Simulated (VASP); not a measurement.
A run of VASP 6.6.1:

File INCAR:

```
ALGO     = Normal         # electronic algorithm
EDIFF    = 1E-5           # SCF threshold, eV
ENCUT    = 440            # plane-wave cutoff, eV
GGA_COMPAT= F            
IBRION   = 0              # ionic algorithm
ISIF     = 2              # what is computed and relaxed
ISMEAR   = -1             # smearing method
ISYM     = 0            
LANGEVIN_GAMMA= 20 20 20     
LASPH    = T              # aspherical terms in the spheres
LCHARG   = F              # write CHGCAR
LREAL    = F              # projectors in reciprocal space
LWAVE    = F              # write WAVECAR
MAXMIX   = 40           
MDALGO   = 3            
NELM     = 120            # most SCF steps
NELMIN   = 4            
NSW      = 40             # ionic steps
POTIM    = 0.75           # step
PREC     = Normal         # precision mode
RANDOM_SEED= 485004 0 0   
SIGMA    = 0.02           # smearing width, eV
TEBEG    = 500.0        
TEEND    = 500.0
```

The input KPOINTS:

```
k-points
0
Gamma
  1 1 1
```

Contents of POSCAR:

```
NaH13O7
1.0
    6.0731780000      0.0000000000      0.0000000000
    0.0000000000      6.0731780000      0.0000000000
    0.0000000000      0.0000000000      6.0731780000
O H Na
7 13 1
Direct
    0.5536258000      0.3775149900      0.6951249900
    0.2301296300      0.5428228700      0.9896094000
    0.5237447800      0.9779470300      0.4633203900
    0.8517683200      0.2946544100      0.0903663400
    0.0595751800     -0.0066284200      0.3281727000
   -0.1476461300      0.8798364600      0.9269984300
   -0.1566934600      0.6782477500      0.5546059500
    0.6632404500      0.4939956800      0.6452591700
    0.6055639300      0.3332280400      0.8426774300
    0.1000496600      0.4445611400      1.0140610900
    0.3037571100      0.4836928400      0.8538361200
    0.6258782100      0.8820184000      0.5471294000
    0.5443342200      1.1263994500      0.5320142400
    0.9177493500      0.2125567900      0.2189289300
    0.8374590800      0.1641006600     -0.0093918200
   -0.0139110700     -0.1167980500      0.4313311900
    0.2172498800      0.0019394400      0.3725847800
   -0.0043899900      0.8598148000      1.0006504300
   -0.1387308800      0.7978931600      0.7778060000
   -0.0308379000      0.5795792700      0.5669876200
    0.6627866400      0.6906828800      0.1935955300
```

Potentials or basis: VASP PAW LDA potentials, release 64 (O, H, Na_pv).

The run is started by

```bash
$ cat potpaw_LDA.64/O/POTCAR potpaw_LDA.64/H/POTCAR potpaw_LDA.64/Na_pv/POTCAR > POTCAR
$ mpirun -np 1 vasp_gam > vasp.out
```

Hardware: 1 thread of Intel Xeon 8481C, with other jobs on the host.

Problem. How long does it take, and how much memory?

Solution. It took 2.4 min on 1 thread of Intel Xeon 8481C, with other jobs on the host, peak memory 0.17 GiB. Counts: scf iterations 226, k points 1, ion steps 40.
